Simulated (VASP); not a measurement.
# SnSe2 (Cm) in VASP: further runs

Runs on SnSe2. Level: r2SCAN. Tasks: single point.

All numbers are computed with VASP 6.6.1; they aren't measurements. Logs are shortened: lines on timing, memory, paths and dates and some standing lists are left out, and cuts for length are marked.

## (1) The cell of the first run

Symmetry: Cm, No. 8, monoclinic system. The conventional cell has a = 6.601 Å, b = 3.811 Å, c = 6.137 Å, α = 90.00°, β = 90.00°, γ = 90.00°. Sn (site symmetry m) has 6 Se at 2.60 to 2.76 Å within 3.4 Å. Se (site symmetry m) has 3 Sn at 2.60 to 2.72 Å within 3.4 Å. Within 3.5 Å of Se (site symmetry m) lie 3 Sn at 2.64 to 2.76 Å.

## (2) Single point, r2SCAN (all Se atoms moved -0.100 Å, as atom 2 along Cartesian [0 1 0])

The input, POSCAR:

```
SnSe2
1.0
    3.8109987816      0.0000000000      0.0000000000
   -1.9054993908      3.3004217586      0.0000000000
    0.0000000000      0.0000000000      6.1370000000
Sn Se
1 2
Direct
    0.0000000000      0.0000000000      0.0000000000
    0.3181837544      0.6363675088      0.2500000000
    0.6515170877      0.3030341754      0.7500000000
```

The input, INCAR.step1:

```
  PREC = Accurate
  ENCUT = 520
  ISMEAR = 0
  SIGMA = 0.05
  LREAL = False
  LASPH = True
  NELM = 60
  NBANDS = 20
  GGA = PE
  ALGO = Normal
  EDIFF = 1E-4
  LWAVE = True
  LCHARG = False
```

The input, INCAR.step2:

```
  PREC = Accurate
  ENCUT = 520
  EDIFF = 1E-7
  ISMEAR = 0
  SIGMA = 0.05
  LREAL = False
  LASPH = True
  NELM = 60
  ALGO = Normal
  ISIF = 2
  LWAVE = False
  LCHARG = False
  METAGGA = R2SCAN
  LMIXTAU = True
  NBANDS = 20
  ISTART = 1
```

The input, KPOINTS:

```
Automatic mesh
0
Gamma
  12 12 6
```

Potentials or basis: VASP PAW PBE potentials, release 64 (Sn_d, Se).

On the command line:

```console
cat potpaw_PBE.64/Sn_d/POTCAR potpaw_PBE.64/Se/POTCAR > POTCAR
cp INCAR.step1 INCAR
mpirun -np 1 vasp_std > vasp.out
cp INCAR.step2 INCAR
mpirun -np 1 vasp_std > vasp.out
```

OUTCAR:

```text
PREC = Accurate
   ENCUT = 520
   EDIFF = 1E-7
   ISMEAR = 0
   LREAL = False
   LASPH = True
   NELM = 60
   ISIF = 2
   METAGGA = R2SCAN
   ISTART = 1

 ion  position               nearest neighbor table
   1  0.000  0.000  0.000-   2 2.60   3 2.64   3 2.64   2 2.72   2 2.72   3 2.76
   2  0.318  0.636  0.250-   1 2.60   1 2.72   1 2.72
   3  0.652  0.303  0.750-   1 2.64   1 2.64   1 2.76

  LATTYP: Found a hexagonal cell.
 ALAT       =     3.8109987816
 C/A-ratio  =     1.6103390087

  Lattice vectors:

 A1 = (   3.8109987816,   0.0000000000,   0.0000000000)
 A2 = (  -1.9054993908,   3.3004217586,   0.0000000000)
 A3 = (   0.0000000000,   0.0000000000,   6.1370000000)

Analysis of symmetry for initial positions (statically):
=====================================================================
 Subroutine PRICEL returns:
 Original cell was already a primitive cell.

 Routine SETGRP: Setting up the symmetry group for a
 hexagonal supercell.

 Subroutine GETGRP returns: Found  2 space group operations
 (whereof  2 operations were pure point group operations)
 out of a pool of 24 trial point group operations.

The static configuration has the point symmetry C_1h.

Analysis of symmetry for dynamics (positions and initial velocities):
=====================================================================
 Subroutine PRICEL returns:
 Original cell was already a primitive cell.

 Routine SETGRP: Setting up the symmetry group for a
 hexagonal supercell.

 Subroutine GETGRP returns: Found  2 space group operations
 (whereof  2 operations were pure point group operations)
 out of a pool of 24 trial point group operations.

The dynamic configuration has the point symmetry C_1h.

 Subroutine INISYM returns: Found  2 space group operations
 (whereof  2 operations are pure point group operations),
 and found     1 'primitive' translations

----------------------------------------------------------------------------------------

                                     Primitive cell

  volume of cell :      77.1906

  direct lattice vectors                    reciprocal lattice vectors
     3.810998782  0.000000000  0.000000000     0.262398405  0.151495789  0.000000000
    -1.905499391  3.300421759  0.000000000     0.000000000  0.302991579  0.000000000
     0.000000000  0.000000000  6.137000000     0.000000000  0.000000000  0.162946065

  length of vectors
     3.810998782  3.810998782  6.137000000     0.302991579  0.302991579  0.162946065

  position of ions in fractional coordinates (direct lattice)
     0.000000000  0.000000000  0.000000000
     0.318183754  0.636367509  0.250000000
     0.651517088  0.303034175  0.750000000

  ion indices of the primitive-cell ions
   primitive index   ion index
                 1           1
                 2           2
                 3           3

----------------------------------------------------------------------------------------

 KPOINTS: Automatic mesh

Automatic generation of k-mesh.
 Grid dimensions read from file:
 generate k-points for:   12   12    6

 Generating k-lattice:

  Cartesian coordinates                     Fractional coordinates (reciprocal lattice)
     0.021866534  0.012624649  0.000000000     0.083333333 -0.000000000  0.000000000
     0.000000000  0.025249298  0.000000000     0.000000000  0.083333333  0.000000000
     0.000000000  0.000000000  0.027157677     0.000000000  0.000000000  0.166666667

  Length of vectors
     0.025249298  0.025249298  0.027157677

  Shift w.r.t. Gamma in fractional coordinates (k-lattice)
     0.000000000  0.000000000  0.000000000

 Subroutine IBZKPT returns following result:
 ===========================================

 Found    242 irreducible k-points:

 Following reciprocal coordinates:
            Coordinates               Weight
  0.000000  0.000000  0.000000      1.000000
  0.083333  0.000000  0.000000      4.000000
  0.000000  0.083333  0.000000      2.000000
  0.166667  0.000000  0.000000      4.000000
  0.000000  0.166667  0.000000      2.000000
  0.250000 -0.000000  0.000000      4.000000
[... 16 lines left out ...]
 -0.083333  0.416667  0.000000      4.000000
 -0.416667  0.333333  0.000000      4.000000
 [... further k-points ...]
   k-points           NKPTS =    242   k-points in BZ     NKDIM =    242   number of bands    NBANDS=     20
   number of dos      NEDOS =    301   number of ions     NIONS =      3
   total plane-waves  NPLWV =  37632
   dimension x,y,z NGX =    28 NGY =   28 NGZ =   48
   dimension x,y,z NGXF=    56 NGYF=   56 NGZF=   96
   ions per type =               1   2
   NGX,Y,Z   is equivalent  to a cutoff of  12.21, 12.21, 13.00 a.u.
   NGXF,Y,Z  is equivalent  to a cutoff of  24.43, 24.43, 26.01 a.u.
 SYSTEM =  unknown system
   PREC   = accura    normal or accurate (medium, high low for compatibility)
   ISTART =      1    job   : 0-new  1-cont  2-samecut
   ICHARG =      0    charge: 1-file 2-atom 10-const
   ISPIN  =      1    spin polarized calculation?
   LNONCOLLINEAR =      F non collinear calculations
   LSORBIT =      F    spin-orbit coupling
   LASPH  =      T    aspherical Exc in radial PAW
   ENCUT  =  520.0 eV  38.22 Ry    6.18 a.u.   7.09  7.09 11.41*2*pi/ulx,y,z
   NELM   =     60;   NELMIN=  2; NELMDL=  0     # of ELM steps
   EDIFF  = 0.1E-06   stopping-criterion for ELM
   LREAL  =      F    real-space projection
   EDIFFG = 0.1E-05   stopping-criterion for IOM
   NSW    =      0    number of steps for IOM
   IBRION =     -1    ionic relax: 0-MD 1-quasi-New 2-CG
   NFREE  =      0    steps in history (QN), initial steepest desc. (CG)
   ISIF   =      2    stress and relaxation
   ISYM   =      2    0-nonsym 1-usesym 2-fastsym
   POTIM  = 0.5000    time-step for ionic-motion
   TEBEG  =    0.0;   TEEND  =   0.0 temperature during run
   PSTRESS=    0.0 pullay stress
   NELECT =      26.0000    total number of electrons
   NUPDOWN=      -1.0000    fix difference up-down
   EMIN   =  10.00;   EMAX   =-10.00  energy-range for DOS
   EFERMI =   0.00;   METHOD = LEGACY
   ISMEAR =     0;   SIGMA  =   0.05  broadening in eV -4-tet -1-fermi 0-gaus
   EFERMI_NEDOS =   21; number of points for ismear=-14 and -15
   IALGO  =     38    algorithm
   IMIX   =      4    mixing-type and parameters
     AMIX     =   0.40;   BMIX     =  1.00
     AMIX_MAG =   1.60;   BMIX_MAG =  1.00
  volume/ion in A,a.u.               =      25.73       173.64
  Fermi-wavevector in a.u.,A,eV,Ry     =   1.139054  2.152501 17.652812  1.297445
  Thomas-Fermi vector in A             =   2.275758
   LORBIT       =      0    0 simple, 1 ext, 2 COOP (PROOUT), +10 PAW based schemes
   METAGGA = R2SCAN    functional components
   LHFCALC =     F    Hartree Fock is set to
   AEXX    =    0.0000 exact exchange contribution
   IVDW    =     0    specifies the selected vdW correction
   LEPSILON=     F    determine dielectric tensor
   LRPA    =     F    only Hartree local field effects (RPA)
 non-spin polarized calculation
 Gauss-broadening in eV      SIGMA  =   0.05
  energy-cutoff  :      520.00
  volume of cell :       77.19
 maximum number of plane-waves:      2109
   NGX = 15   NGY = 15   NGZ = 23

 number of electron      26.0000006 magnetization

 Free energy of the ion-electron system (eV)
  ---------------------------------------------------
  ext. energy  EPLUGINS =         0.00000000
  ---------------------------------------------------
  free energy    TOTEN  =       -54.55907795 eV

  energy without entropy =      -54.55907795  energy(sigma->0) =      -54.55907795

 E-fermi :   4.1893     XC(G=0): -10.0096

 val. band max:        3.9103425129   @ k =  -0.1667   0.0833   0.0000
 cond. band min:       4.9109183817   @ k =  -0.4167   0.0000   0.3333
 fundamental gap:      1.0005758688
 Fermi energy:         4.1892594653

 k-point     1 :       0.0000    0.0000    0.0000
  band No.  band energies     occupation
      1     -18.0531      2.00000
      2     -18.0491      2.00000
      3     -17.9885      2.00000
      4     -17.9788      2.00000
      5     -17.9770      2.00000
      6     -10.6220      2.00000
[... 12 lines left out ...]
     19      13.3936      0.00000
     20      13.4082      0.00000

 k-point     2 :       0.0833    0.0000    0.0000
  band No.  band energies     occupation
      1     -18.0555      2.00000
      2     -18.0487      2.00000
      3     -17.9866      2.00000
      4     -17.9792      2.00000
      5     -17.9772      2.00000
      6     -10.5494      2.00000
[... 12 lines left out ...]
     19      12.8912      0.00000
     20      13.5076      0.00000

 k-point     3 :       0.0000    0.0833    0.0000
  band No.  band energies     occupation
      1     -18.0573      2.00000
      2     -18.0468      2.00000
      3     -17.9864      2.00000
      4     -17.9802      2.00000
      5     -17.9763      2.00000
      6     -10.5496      2.00000
[... 12 lines left out ...]
     19      12.9086      0.00000
     20      13.5023      0.00000

 k-point     4 :       0.1667    0.0000    0.0000
  band No.  band energies     occupation
      1     -18.0669      2.00000
      2     -18.0437      2.00000
      3     -17.9853      2.00000
      4     -17.9779      2.00000
      5     -17.9746      2.00000
      6     -10.3360      2.00000
[... 12 lines left out ...]
     19      12.7363      0.00000
     20      13.6747      0.00000

 k-point     5 :       0.0000    0.1667    0.0000
  band No.  band energies     occupation
      1     -18.0693      2.00000
      2     -18.0412      2.00000
      3     -17.9854      2.00000
      4     -17.9790      2.00000
      5     -17.9735      2.00000
      6     -10.3369      2.00000
[... 12 lines left out ...]
     19      12.7371      0.00000
     20      13.6904      0.00000
[... 353 lines left out ...]
      6      -9.7437      2.00000
[... 12 lines left out ...]
     19      12.4185      0.00000
     20      14.4311      0.00000

 k-point    22 :       0.3333    0.0833    0.0000
  band No.  band energies     occupation
      1     -18.1062      2.00000
      2     -18.0364      2.00000
      3     -17.9948      2.00000
      4     -17.9615      2.00000
      5     -17.9537      2.00000
      6      -9.3043      2.00000
[... 12 lines left out ...]
     19      13.3704      0.00000
     20      14.6540      0.00000

 k-point    23 :      -0.0833    0.4167    0.0000
  band No.  band energies     occupation
      1     -18.1085      2.00000
      2     -18.0337      2.00000
      3     -17.9952      2.00000
      4     -17.9616      2.00000
      5     -17.9535      2.00000
      6      -9.3101      2.00000
[... 12 lines left out ...]
     19      13.3673      0.00000
     20      14.6638      0.00000

 k-point    24 :      -0.4167    0.3333    0.0000
  band No.  band energies     occupation
      1     -18.1056      2.00000
      2     -18.0369      2.00000
      3     -17.9947      2.00000
      4     -17.9624      2.00000
      5     -17.9528      2.00000
      6      -9.3031      2.00000
[... 12 lines left out ...]
     19      13.3695      0.00000
     20      14.6528      0.00000

 [... further k-points ...]

------------------------ aborting loop because EDIFF is reached ----------------------------------------

  FORCE on cell =-STRESS in cart. coord.  units (eV):
  Direction    XX          YY          ZZ          XY          YZ          ZX
  --------------------------------------------------------------------------------------
  -------------------------------------------------------------------------------------
  Total        1.4612486      1.5840988      2.2100401      0.0000000      0.1598988      0.0000000
  in kB       30.3298538     32.8797470     45.8718604      0.0000000      3.3188789      0.0000000
  external PRESSURE =      36.3604871 kB  Pullay stress =       0.0000000 kB

 VOLUME and BASIS-vectors are now :
 -----------------------------------------------------------------------------
  energy-cutoff  :      520.00
  volume of cell :       77.19
      direct lattice vectors                 reciprocal lattice vectors
     3.810998782  0.000000000  0.000000000     0.262398405  0.151495789  0.000000000
    -1.905499391  3.300421759  0.000000000     0.000000000  0.302991579  0.000000000
     0.000000000  0.000000000  6.137000000     0.000000000  0.000000000  0.162946065

 POSITION                                       TOTAL-FORCE (eV/Angst)
 -----------------------------------------------------------------------------------
      0.00000      0.00000      0.00000        -0.000000     -0.655108     -0.009984
      0.00000      2.10028      1.53425         0.000000      0.378546      0.522056
      1.90550      1.00014      4.60275        -0.000000      0.276562     -0.512071
 -----------------------------------------------------------------------------------
    total drift:                                0.000009      0.000167     -0.000063

  FREE ENERGIE OF THE ION-ELECTRON SYSTEM (eV)
  ---------------------------------------------------
  free  energy   TOTEN  =       -54.5590779531 eV

  energy  without entropy=      -54.5590779531  energy(sigma->0) =      -54.55907795
```

It took 45 min on 1 thread of Oxide Virtual Turin-like, shared host; peak memory 0.43 GiB.

What came out:

- Free energy: -54.5591 eV
- Pressure: 3.6 GPa
- Largest force: 0.655 eV/Å
- Band gap on the k mesh: 1.00 eV (least direct gap 1.51 eV)

Forces on the atoms (eV/Å):
```
Sn   0.000 -0.655 -0.010
Se   0.000  0.379  0.522
Se   0.000  0.277 -0.512
```

Stress tensor (GPa, compression positive):
```
3.03 0.00 0.00
0.00 3.29 0.33
0.00 0.33 4.59
```

Caveat: the cell differs from its parent crystal (all Se atoms moved -0.100 Å, as atom 2 along Cartesian [0 1 0]); the cell stands under pressure; the PAW data sets were made with another functional, which shifts forces and pressure a little; spin-orbit coupling is left out, which moves the levels of the heavy elements. A k mesh can miss the band edges.

## (3) Single point, r2SCAN (all Se atoms moved +0.075 Å, as atom 2 along Cartesian [0 1 0])

The input, POSCAR:

```
SnSe2
1.0
    3.8109987816      0.0000000000      0.0000000000
   -1.9054993908      3.3004217586      0.0000000000
    0.0000000000      0.0000000000      6.1370000000
Sn Se
1 2
Direct
    0.0000000000      0.0000000000      0.0000000000
    0.3446955175      0.6893910351      0.2500000000
    0.6780288509      0.3560577018      0.7500000000
```

The input, INCAR.step1:

```
PREC     = Accurate       # precision mode
ENCUT    = 520            # plane-wave cutoff, eV
ISMEAR   = 0              # smearing method
SIGMA    = 0.05           # smearing width, eV
LREAL    = False          # projectors in reciprocal space
LASPH    = True           # aspherical terms in the spheres
NELM     = 100            # most SCF steps
NBANDS   = 20             # bands
GGA      = PE             # functional
ALGO     = Normal         # electronic algorithm
EDIFF    = 1E-4           # SCF threshold, eV
LWAVE    = True           # write WAVECAR
LCHARG   = False          # write CHGCAR
```

The input, INCAR.step2:

```
PREC     = Accurate       # precision mode
ENCUT    = 520            # plane-wave cutoff, eV
EDIFF    = 1E-6           # SCF threshold, eV
ISMEAR   = 0              # smearing method
SIGMA    = 0.05           # smearing width, eV
LREAL    = False          # projectors in reciprocal space
LASPH    = True           # aspherical terms in the spheres
NELM     = 100            # most SCF steps
ALGO     = Normal         # electronic algorithm
ISIF     = 2              # what is computed and relaxed
LWAVE    = False          # write WAVECAR
LCHARG   = False          # write CHGCAR
METAGGA  = R2SCAN         # meta-GGA
LMIXTAU  = True         
NBANDS   = 20             # bands
ISTART   = 1
```

KPOINTS is that of step 2.

Potentials or basis: VASP PAW PBE potentials, release 64 (Sn_d, Se).

On the command line:

```console
cat potpaw_PBE.64/Sn_d/POTCAR potpaw_PBE.64/Se/POTCAR > POTCAR
cp INCAR.step1 INCAR
mpirun -np 1 vasp_std > vasp.out
cp INCAR.step2 INCAR
mpirun -np 1 vasp_std > vasp.out
```

Run time: 37 min. Hardware: 1 thread of Oxide Virtual Turin-like, shared host; peak memory 0.43 GiB.

Results (log left out):

```yaml
Free_energy: -54.5734 eV
Pressure: 3.5 GPa
Largest_force: 0.565 eV/Å
Band_gap_on_the_k_mesh: 1.00 eV (least direct gap 1.52 eV)
```

Forces on the atoms (eV/Å):
```
Sn   0.000  0.489  0.004
Se   0.000 -0.216  0.491
Se   0.000 -0.273 -0.495
```

Stress tensor (GPa, compression positive):
```
2.99 0.00 0.00
0.00 3.14 0.19
0.00 0.19 4.43
```

Levels at points of the mesh, in eV from the valence-band top:
```tsv
k point	band 9	band 10	band 11	band 12	band 13	band 14	band 15	band 16	band 17	band 18
(0.00, 0.00, 0.00)	-0.79	-0.78	-0.41	-0.40	-0.04	1.48	3.44	5.03	5.04	8.75
(0.50, 0.00, 0.00)	-4.60	-3.00	-2.77	-1.23	-0.35	1.38	4.28	5.76	6.01	7.77
(0.00, 0.50, 0.00)	-4.59	-3.00	-2.78	-1.23	-0.35	1.39	4.26	5.87	5.89	7.78
(0.00, 0.00, 0.50)	-2.13	-0.87	-0.86	-0.26	-0.26	2.79	3.43	4.75	4.77	8.75
(0.50, 0.00, 0.50)	-5.06	-2.59	-2.05	-0.88	-0.75	1.10	4.70	5.27	6.24	6.89
(0.00, 0.50, 0.50)	-5.05	-2.61	-2.04	-0.88	-0.75	1.10	4.69	5.26	6.32	6.79
```

Caveat: the cell differs from its parent crystal (all Se atoms moved +0.075 Å, as atom 2 along Cartesian [0 1 0]); the cell stands under pressure; the PAW data sets were made with another functional, which shifts forces and pressure a little; spin-orbit coupling is left out, which moves the levels of the heavy elements. A k mesh can miss the band edges.
